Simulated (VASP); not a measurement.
# Al33N32 (a cell with a defect) in VASP: settings compared

The runs below take Al33N32 (a cell with a defect) through single point, with PBEsol, HSE06.

All numbers are computed with VASP 6.6.1; they aren't measurements. Logs are shortened: lines on timing, memory, paths and dates and some standing lists are left out, and cuts for length are marked.

### Step 1. The cell of the first run

The cell holds a defect, 65 atoms: a = 8.755 Å, b = 8.755 Å, c = 8.755 Å, α = 90.00°, β = 90.00°, γ = 90.00°.

### Step 2. Single point, PBEsol

INCAR reads:

```
PREC = Accurate
ENCUT = 520
EDIFF = 1E-6
ISMEAR = -1
SIGMA = 0.05
LREAL = Auto
LASPH = T
NELM = 120
ALGO = Normal
ISIF = 2
LWAVE = F
LCHARG = F
GGA = PS
NELECT = 260.0
ISYM = -1
NBANDS = 168
GGA_COMPAT = F
```

KPOINTS reads:

```
explicit points
1
Reciprocal
  0.25000000   0.25000000   0.25000000 1
```

POSCAR reads:

```
Al33N32
1.0
    8.7554440000      0.0000000000      0.0000000000
    0.0000000000      8.7554440000      0.0000000000
    0.0000000000      0.0000000000      8.7554440000
Al N
33 32
Direct
    0.0022530000      0.9986670000      0.0015730000
    0.9978150000      0.9958460000      0.5004620000
    0.0015000000      0.5035250000      0.0043680000
    0.9999950000      0.5045520000      0.5109840000
    0.5027910000      0.9982750000      0.9941510000
    0.5072360000      0.9957300000      0.4952870000
    0.5031520000      0.5036400000      0.9908870000
    0.5049320000      0.5044740000      0.4843220000
    0.2524570000      0.2510230000      0.9976630000
    0.1639010000      0.2944710000      0.5866530000
    0.2523180000      0.7492950000      0.9977070000
    0.2521640000      0.7603320000      0.4976710000
    0.7523590000      0.2528790000      0.9976860000
    0.7520320000      0.2510630000      0.4977730000
    0.7523620000      0.7517130000      0.9976970000
    0.7522390000      0.7493500000      0.4976340000
    0.2551400000      0.9958150000      0.2434020000
    0.2499170000      0.9957180000      0.7527970000
    0.2655040000      0.5045410000      0.2454110000
    0.2388960000      0.5043200000      0.7503970000
    0.7561750000      0.9986460000      0.2476080000
    0.7487740000      0.9983650000      0.7481690000
    0.7590090000      0.5035630000      0.2469970000
    0.7455240000      0.5036300000      0.7486240000
    0.0028520000      0.2498460000      0.2483970000
    0.9804370000      0.2576790000      0.7693570000
    0.0052090000      0.7519350000      0.2506100000
    0.9992630000      0.7561410000      0.7508320000
    0.5240090000      0.2575910000      0.2257160000
    0.5018590000      0.2493250000      0.7474290000
    0.5053820000      0.7561040000      0.2447280000
    0.4992950000      0.7519420000      0.7447300000
    0.3414550000      0.2946460000      0.4091580000
    0.1290240000      0.1247430000      0.1241700000
    0.1056410000      0.1093140000      0.6451270000
    0.1302170000      0.6262890000      0.1271810000
    0.1261930000      0.6416850000      0.6238270000
    0.6354120000      0.1195940000      0.1149430000
    0.6264850000      0.1243030000      0.6217120000
    0.6285490000      0.6259810000      0.1217470000
    0.6229090000      0.6263550000      0.6198980000
    0.3829970000      0.3765760000      0.1086360000
    0.3726400000      0.3683430000      0.6180150000
    0.3793370000      0.8736430000      0.1168450000
    0.3779440000      0.8810610000      0.6232810000
    0.8784390000      0.3754870000      0.1237690000
    0.8633250000      0.3766480000      0.6282830000
    0.8789170000      0.8727640000      0.1242370000
    0.8715050000      0.8736330000      0.6245710000
    0.3998000000      0.1094160000      0.3509830000
    0.3763950000      0.1242630000      0.8718870000
    0.3783350000      0.6417660000      0.3715400000
    0.3745800000      0.6263450000      0.8681580000
    0.8787980000      0.1247430000      0.3743430000
    0.8696640000      0.1196430000      0.8807130000
    0.8819720000      0.6263020000      0.3755560000
    0.8764280000      0.6260230000      0.8738640000
    0.1325600000      0.3698580000      0.3778350000
    0.1216910000      0.3760660000      0.8869760000
    0.1269080000      0.8810040000      0.3722730000
    0.1257000000      0.8736820000      0.8790300000
    0.6416450000      0.3759390000      0.3669310000
    0.6266150000      0.3752810000      0.8719280000
    0.6336890000      0.8737170000      0.3709600000
    0.6261570000      0.8724570000      0.8714500000
```

Potentials or basis: VASP PAW PBE potentials, release 64 (Al, N).

Launch:

```console
> cat potpaw_PBE.64/Al/POTCAR potpaw_PBE.64/N/POTCAR > POTCAR
> mpirun -np 1 vasp_std > vasp.out
```

OUTCAR:

```text
PREC = Accurate
   ENCUT = 520
   EDIFF = 1E-6
   ISMEAR = -1
   LREAL = Auto
   LASPH = T
   NELM = 120
   ISIF = 2
   GGA = PS
   NELECT = 260.0
   ISYM = -1

 ion  position               nearest neighbor table
   1  0.002  0.999  0.002-  61 1.88  48 1.88  55 1.89  34 1.90  21 3.05  26 3.05  28 3.05  17 3.06
                            27 3.07  18 3.07  15 3.08  25 3.08  11 3.09   9 3.11  13 3.12  22 3.14
   2  0.998  0.996  0.500-  35 1.87  60 1.88  49 1.88  54 1.89  28 3.03  12 3.04  16 3.05  27 3.06
                            21 3.06  22 3.08  10 3.09  14 3.10  18 3.12  25 3.13  17 3.18  26 3.29
   3  0.002  0.504  0.004-  59 1.85  46 1.87  36 1.89  57 1.91  26 2.98  23 3.00  20 3.04  27 3.06
                            11 3.08  15 3.08  25 3.08  13 3.09   9 3.12  19 3.13  28 3.13  24 3.17
   4  1.000  0.505  0.511-  56 1.90  37 1.91  47 1.93  58 2.02  10 2.43  20 2.96  28 3.04  24 3.05
                            16 3.05  14 3.11  23 3.13  26 3.13  27 3.14  12 3.15  25 3.20  19 3.29
   5  0.503  0.998  0.994-  44 1.87  65 1.88  51 1.89  38 1.90  22 3.05  29 3.05  31 3.05  18 3.06
                            32 3.07  15 3.07  17 3.08  30 3.08  11 3.09   9 3.11  13 3.12  21 3.14
   6  0.507  0.996  0.495-  50 1.86  45 1.88  64 1.88  39 1.89  31 3.04  12 3.04  16 3.04  32 3.05
                            22 3.06  21 3.07  33 3.09  14 3.10  17 3.12  30 3.13  18 3.19  29 3.29
   7  0.503  0.504  0.991-  42 1.85  63 1.88  53 1.89  40 1.91  29 2.98  24 3.00  19 3.05  32 3.06
                            11 3.07  15 3.08  30 3.08  13 3.10   9 3.12  20 3.13  31 3.13  23 3.17
   8  0.505  0.504  0.484-  41 1.90  52 1.91  62 1.94  43 2.03  33 2.42  19 2.96  31 3.04  23 3.04
                            16 3.05  14 3.10  24 3.13  29 3.13  32 3.15  12 3.15  30 3.21  20 3.29
   9  0.252  0.251  0.998-  59 1.86  42 1.86  34 1.90  51 1.90  30 3.09  18 3.10  25 3.10  20 3.10
[... 43 lines left out ...]
  31  0.505  0.756  0.245-  52 1.86  44 1.88  64 1.88  40 1.90  17 3.03   6 3.04   8 3.04  19 3.04
                             5 3.05  21 3.05  15 3.06  16 3.09  11 3.10  23 3.13  12 3.13   7 3.13
  32  0.499  0.752  0.745-  45 1.88  53 1.89  41 1.89  65 1.89  18 3.05   6 3.05  12 3.06   7 3.06
                            24 3.06   5 3.07  22 3.07  11 3.10  16 3.10  15 3.13   8 3.15  20 3.15
  33  0.341  0.295  0.409-  50 1.77  43 1.96  58 1.96  10 2.20  29 2.29   8 2.42  19 2.42  17 3.09
                             6 3.09  30 3.30  25 3.31
  34  0.129  0.125  0.124-  17 1.89   1 1.90  25 1.90   9 1.90
  35  0.106  0.109  0.645-  10 1.77  18 1.86   2 1.87  26 2.02
  36  0.130  0.626  0.127-  27 1.89   3 1.89  11 1.89  19 1.90
  37  0.126  0.642  0.624-  28 1.86  12 1.87   4 1.91  20 1.91
  38  0.635  0.120  0.115-  29 1.83  13 1.86  21 1.89   5 1.90
  39  0.626  0.124  0.622-   6 1.89  22 1.89  30 1.90  14 1.90
  40  0.629  0.626  0.122-  15 1.89  31 1.90  23 1.91   7 1.91
  41  0.623  0.626  0.620-  32 1.89  24 1.89  16 1.89   8 1.90
  42  0.383  0.377  0.109-   7 1.85   9 1.86  29 1.91  19 1.94
  43  0.373  0.368  0.618-  30 1.91  10 1.96  33 1.96  20 2.03   8 2.03
  44  0.379  0.874  0.117-  11 1.87   5 1.87  31 1.88  17 1.89
  45  0.378  0.881  0.623-  32 1.88  12 1.88   6 1.88  18 1.88
  46  0.878  0.375  0.124-   3 1.87  23 1.87  25 1.89  13 1.89
  47  0.863  0.377  0.628-  24 1.85  14 1.86  26 1.91   4 1.93
  48  0.879  0.873  0.124-   1 1.88  21 1.88  27 1.89  15 1.89
  49  0.872  0.874  0.625-  16 1.87  22 1.88  28 1.88   2 1.88
  50  0.400  0.109  0.351-  33 1.77   6 1.86  17 1.87  29 2.02
[... 219 lines left out ...]
  Fermi-wavevector in a.u.,A,eV,Ry     =   1.193405  2.255208 19.377621  1.424215
  Thomas-Fermi vector in A             =   2.329420
   LORBIT       =      0    0 simple, 1 ext, 2 COOP (PROOUT), +10 PAW based schemes
   GGA     = PS    functional components
   LHFCALC =     F    Hartree Fock is set to
   AEXX    =    0.0000 exact exchange contribution
   IVDW    =     0    specifies the selected vdW correction
   LEPSILON=     F    determine dielectric tensor
   LRPA    =     F    only Hartree local field effects (RPA)
 non-spin polarized calculation
  energy-cutoff  :      520.00
  volume of cell :      671.17
 maximum number of plane-waves:     18052
 NGX is ok and might be reduce to    70

 number of electron     259.9999998 magnetization

 Free energy of the ion-electron system (eV)
  ---------------------------------------------------
  ext. energy  EPLUGINS =         0.00000000
  ---------------------------------------------------
  free energy    TOTEN  =      -484.39426930 eV

  energy without entropy =     -484.39398671  energy(sigma->0) =     -484.39412801

 E-fermi :   9.6653     XC(G=0): -11.2144

 val. band max:        9.2084894502   @ k =   0.2500   0.2500   0.2500
 cond. band min:      10.1097056539   @ k =   0.2500   0.2500   0.2500
 fundamental gap:      0.9012162037
 Fermi energy:         9.6653102635

 k-point     1 :       0.2500    0.2500    0.2500
  band No.  band energies     occupation
      1      -8.8375      2.00000
      2      -8.3784      2.00000
      3      -8.2107      2.00000
      4      -8.2026      2.00000
      5      -7.8348      2.00000
      6      -7.7281      2.00000
[... 134 lines left out ...]
    141      11.7273      0.00000
    142      11.7905      0.00000
 [bands above 142 left out]

------------------------ aborting loop because EDIFF is reached ----------------------------------------

  FORCE on cell =-STRESS in cart. coord.  units (eV):
  Direction    XX          YY          ZZ          XY          YZ          ZX
  --------------------------------------------------------------------------------------
  -------------------------------------------------------------------------------------
  Total       36.4419211     31.7013937     36.4359906     -1.4661466     -1.7356268    -19.9132894
  in kB       86.9916006     75.6753458     86.9774437     -3.4998825     -4.1431666    -47.5356092
  external PRESSURE =      83.2147967 kB  Pullay stress =       0.0000000 kB

 VOLUME and BASIS-vectors are now :
 -----------------------------------------------------------------------------
  energy-cutoff  :      520.00
  volume of cell :      671.17
      direct lattice vectors                 reciprocal lattice vectors
     8.755444000  0.000000000  0.000000000     0.114214653  0.000000000  0.000000000
     0.000000000  8.755444000  0.000000000     0.000000000  0.114214653  0.000000000
     0.000000000  0.000000000  8.755444000     0.000000000  0.000000000  0.114214653

 POSITION                                       TOTAL-FORCE (eV/Angst)
 -----------------------------------------------------------------------------------
      0.01973      8.74377      0.01377         0.001388     -0.002807     -0.010674
      8.73631      8.71907      4.38177         0.010892     -0.010726     -0.001924
      0.01313      4.40858      0.03824         0.007709      0.008054     -0.006366
      8.75540      4.41758      4.47389         0.003746      0.003375     -0.016773
      4.40216      8.74034      8.70423         0.005922      0.000576     -0.006585
      4.44108      8.71806      4.33646         0.013177     -0.005132     -0.003332
[... 57 lines left out ...]
      5.54823      7.64978      3.24792        -0.005331      0.001339      0.014522
      5.48228      7.63875      7.62993         0.000188      0.000405      0.008068
 -----------------------------------------------------------------------------------
    total drift:                               -0.009753     -0.004313      0.007640

  FREE ENERGIE OF THE ION-ELECTRON SYSTEM (eV)
  ---------------------------------------------------
  free  energy   TOTEN  =      -484.3942693037 eV

  energy  without entropy=     -484.3939867145  energy(sigma->0) =     -484.39412801
```

Run time: 4.3 min. Hardware: 1 thread of AMD EPYC 7R13 (Zen 3), shared host; peak memory 0.65 GiB.

What came out:

```yaml
Free_energy: -484.3943 eV
Largest_force: 0.034 eV/Å
```

Forces on the atoms (eV/Å):
```
Al   0.001 -0.003 -0.011
Al   0.011 -0.011 -0.002
Al   0.008  0.008 -0.006
Al   0.004  0.003 -0.017
Al   0.006  0.001 -0.007
Al   0.013 -0.005 -0.003
Al   0.016  0.004 -0.004
Al   0.012 -0.003  0.006
Al  -0.016 -0.011 -0.025
Al   0.007  0.028 -0.012
Al  -0.006 -0.001 -0.017
Al  -0.006 -0.007 -0.008
Al  -0.005 -0.001 -0.006
Al   0.015 -0.015  0.006
Al  -0.007  0.002 -0.002
Al   0.004 -0.007 -0.008
Al  -0.009 -0.006 -0.021
Al  -0.003 -0.005 -0.018
Al  -0.012  0.006 -0.015
Al   0.010  0.009 -0.009
Al  -0.006 -0.002 -0.009
Al   0.003 -0.006 -0.013
Al  -0.002  0.003 -0.016
Al   0.003  0.005 -0.011
Al   0.015  0.001 -0.019
Al  -0.008 -0.003 -0.007
Al   0.001 -0.002 -0.018
Al   0.004 -0.003 -0.016
Al   0.004 -0.006 -0.014
Al   0.013 -0.001 -0.019
Al   0.012  0.000 -0.017
Al   0.007 -0.009 -0.011
Al  -0.020  0.017  0.021
N   -0.001  0.002  0.015
N   -0.006 -0.019  0.015
N   -0.002  0.003  0.016
N    0.002 -0.005  0.000
N    0.008 -0.006  0.003
N   -0.005  0.006  0.009
N   -0.004  0.002  0.011
N   -0.005  0.005  0.010
N   -0.003  0.011  0.030
N   -0.002  0.014 -0.005
N   -0.007  0.001  0.016
N   -0.004  0.005  0.011
N   -0.004  0.000  0.010
N    0.007 -0.002  0.002
N    0.003 -0.001  0.009
N   -0.003  0.004  0.017
N    0.014 -0.019 -0.006
N   -0.005  0.007  0.012
N    0.001 -0.011  0.013
N    0.000  0.001  0.016
N   -0.009  0.005  0.010
N    0.001 -0.008  0.013
N   -0.011  0.003  0.009
N   -0.002 -0.004  0.007
N    0.002  0.012  0.010
N    0.004 -0.011  0.003
N    0.001  0.005  0.011
N   -0.002  0.001  0.014
N   -0.025  0.017  0.012
N   -0.004  0.001  0.012
N   -0.005  0.001  0.015
N    0.000  0.000  0.008
```

Levels at points of the mesh, in eV from the Fermi level:
| k point | band 126 | band 127 | band 128 | band 129 | band 130 | band 131 | band 132 | band 133 | band 134 | band 135 |
| --- | --- | --- | --- | --- | --- | --- | --- | --- | --- | --- |
| (0.25, 0.25, 0.25) | -3.85 | -3.79 | -3.60 | -0.52 | -0.46 | 0.44 | 0.69 | 1.09 | 1.14 | 1.61 |

Caveat: the cell carries a net charge on a neutralising background, which shifts energy and pressure; the cell is charged against a uniform background, so pressure and absolute levels hang on convention; the PAW data sets were made with another functional, which shifts forces and pressure a little.

### Step 3. Single point, HSE06

POSCAR is that of step 2.

INCAR.step1 reads:

```
SYSTEM = Al33N32
PREC = Accurate
ENCUT = 520
EDIFF = 1E-5
ISMEAR = -1
SIGMA = 0.05
LREAL = Auto
LASPH = .TRUE.
NELM = 120
ALGO = Normal
ISIF = 2
LWAVE = .TRUE.
LCHARG = .FALSE.
NBANDS = 168
GGA = PE
NELECT = 260.0
ISYM = -1
GGA_COMPAT = .FALSE.
```

INCAR.step2 reads:

```
SYSTEM = Al33N32
PREC = Accurate
ENCUT = 520
EDIFF = 1E-6
ISMEAR = -1
SIGMA = 0.05
LREAL = Auto
LASPH = .TRUE.
NELM = 120
ALGO = Normal
ISIF = 2
LWAVE = .FALSE.
LCHARG = .FALSE.
GGA = PE
LHFCALC = .TRUE.
HFSCREEN = 0.2079
PRECFOCK = Fast
NBANDS = 168
ISTART = 1
NELECT = 260.0
ISYM = -1
GGA_COMPAT = .FALSE.
```

KPOINTS is that of step 2.

Potentials or basis: VASP PAW PBE potentials, release 64 (Al, N).

Launch:

```console
> cat potpaw_PBE.64/Al/POTCAR potpaw_PBE.64/N/POTCAR > POTCAR
> cp INCAR.step1 INCAR
> mpirun -np 1 vasp_std > vasp.out
> cp INCAR.step2 INCAR
> mpirun -np 1 vasp_std > vasp.out
```

Wall time 20 min (1 thread of AMD EPYC 7R13 (Zen 3), shared host); peak memory 0.94 GiB.

The run converged. Its results:

* Free energy: -541.0503 eV
* Largest force: 0.434 eV/Å

Forces on the atoms (eV/Å):
```
Al   0.025  0.048 -0.012
Al   0.064  0.086  0.070
Al   0.129 -0.070 -0.028
Al   0.259 -0.231  0.243
Al  -0.021  0.053  0.006
Al  -0.047  0.093 -0.067
Al  -0.111 -0.073  0.033
Al  -0.250 -0.237 -0.244
Al  -0.011  0.109 -0.013
Al  -0.011  0.147  0.012
Al  -0.001 -0.039 -0.004
Al   0.003 -0.092  0.001
Al   0.003 -0.109  0.003
Al   0.026  0.105  0.012
Al   0.001 -0.065  0.007
Al   0.017 -0.045 -0.001
Al   0.061  0.090  0.031
Al  -0.067  0.092 -0.078
Al   0.246 -0.228  0.241
Al  -0.241 -0.225 -0.270
Al  -0.007  0.049  0.014
Al   0.014  0.046 -0.040
Al  -0.023 -0.076  0.104
Al   0.039 -0.073 -0.138
Al   0.094  0.014  0.060
Al   0.290  0.126 -0.297
Al   0.033 -0.062  0.015
Al   0.098 -0.078 -0.108
Al  -0.284  0.123  0.283
Al  -0.063  0.009 -0.095
Al  -0.082 -0.075  0.076
Al  -0.023 -0.068 -0.042
Al   0.002  0.137  0.006
N   -0.040 -0.072 -0.006
N    0.083 -0.115 -0.079
N   -0.043  0.076 -0.016
N   -0.040  0.305  0.033
N    0.015  0.076 -0.009
N    0.016 -0.067  0.040
N    0.039  0.059 -0.037
N    0.016  0.068  0.045
N    0.070  0.042 -0.377
N    0.184 -0.151  0.180
N    0.000 -0.006 -0.042
N    0.040 -0.017  0.053
N   -0.056  0.032 -0.043
N   -0.404  0.030  0.076
N   -0.010  0.008 -0.004
N   -0.061 -0.002  0.022
N   -0.080 -0.114  0.083
N    0.027 -0.065  0.032
N    0.035  0.299 -0.031
N    0.037  0.064  0.038
N   -0.029 -0.070 -0.030
N   -0.013  0.074  0.021
N   -0.043  0.075 -0.034
N   -0.049  0.053  0.049
N   -0.191 -0.156 -0.183
N   -0.070  0.021  0.406
N   -0.045 -0.005 -0.036
N   -0.012 -0.009  0.062
N    0.374  0.050 -0.061
N    0.041  0.037  0.056
N    0.041 -0.010  0.003
N    0.005  0.008  0.012
```

Levels at points of the mesh, in eV from the Fermi level:
```
           k point  band 126  band 127  band 128  band 129  band 130  band 131  band 132  band 133  band 134  band 135
(0.25, 0.25, 0.25)     -4.97     -4.91     -4.72     -0.89     -0.77      0.76      0.98      1.32      1.51      2.00
```

Caveat: the cell carries a net charge on a neutralising background, which shifts energy and pressure; the cell is charged against a uniform background, so pressure and absolute levels hang on convention; the PAW data sets were made with another functional, which shifts forces and pressure a little.
